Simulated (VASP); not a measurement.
C: relaxation of cell and atoms with PBE

Crystal: C.

```
C
1.0
     2.60531    0.00000    0.00000
    -1.30266    2.25627    0.00000
     0.00000    0.00000    2.79971
C
3
Direct
  0.00000 0.50000 0.66667
  0.50000 0.50000 0.33333
  0.50000 0.00000 0.00000
```

The cell was generated, and may not be a known phase.

```yaml
Program: VASP 6.6.1
Task: relaxation of cell and atoms
Functional: PBE
Potentials_or_basis: VASP PAW PBE potentials, release 64 (C)
Cutoff: 600 eV
k_mesh: 12 × 12 × 10
Occupations: gaussian, width 0.02 eV
Spin: no spin polarisation
Dipole_correction: no
Further_INCAR_settings: ALGO = Normal; EDIFF = 1e-07; IBRION = 2; EDIFFG = -0.01; NSW = 100; ISIF = 3
```

| Property | Result |
| --- | --- |
| Relaxed volume | 5.49 Å³/atom |
| Relaxed cell | a = 2.605 Å, b = 2.605 Å, c = 2.801 Å, α = 90.00°, β = 90.00°, γ = 120.00° |
| Space group after relaxing (to 0.1 Å) | P6_222 (No. 180) |
| Energy gained by relaxing | 0.0 meV/atom |
| Ionic steps | 3 |
| Pressure after relaxing | 0.0 GPa |
| Band gap on the k mesh | 1.93 eV (least direct gap 4.64 eV) |

Final structure:
```xyz
3
Lattice="2.6053 0.0000 0.0000 -1.3027 2.2563 0.0000 0.0000 0.0000 2.8005" Properties=species:S:1:pos:R:3 pbc="T T T"
C    -0.6513    1.1282    1.8670
C     0.6513    1.1282    0.9335
C     1.3027    0.0000    0.0000
```

Levels at points of the mesh, in eV from the valence-band top:
```tsv
k point	band 2	band 3	band 4	band 5	band 6	band 7	band 8	band 9	band 10
(0.00, 0.00, 0.00)	-8.04	-8.04	-6.57	-1.87	-1.87	6.82	6.82	9.38	9.73
(0.50, 0.00, 0.00)	-15.75	-6.11	-5.68	-5.49	-4.22	1.93	4.11	8.13	8.62
(0.00, 0.00, 0.50)	-18.63	-3.14	-3.14	-1.61	0.00	4.92	4.92	7.26	7.26
(0.50, 0.00, 0.50)	-13.88	-12.20	-11.72	-4.47	-3.38	2.71	4.01	10.15	12.31
```

It took 28 s on 1 thread of Intel(R) Xeon(R) Processor (Emerald Rapids) (shared host), peak memory 0.14 GiB.

A k mesh can miss the band edges.
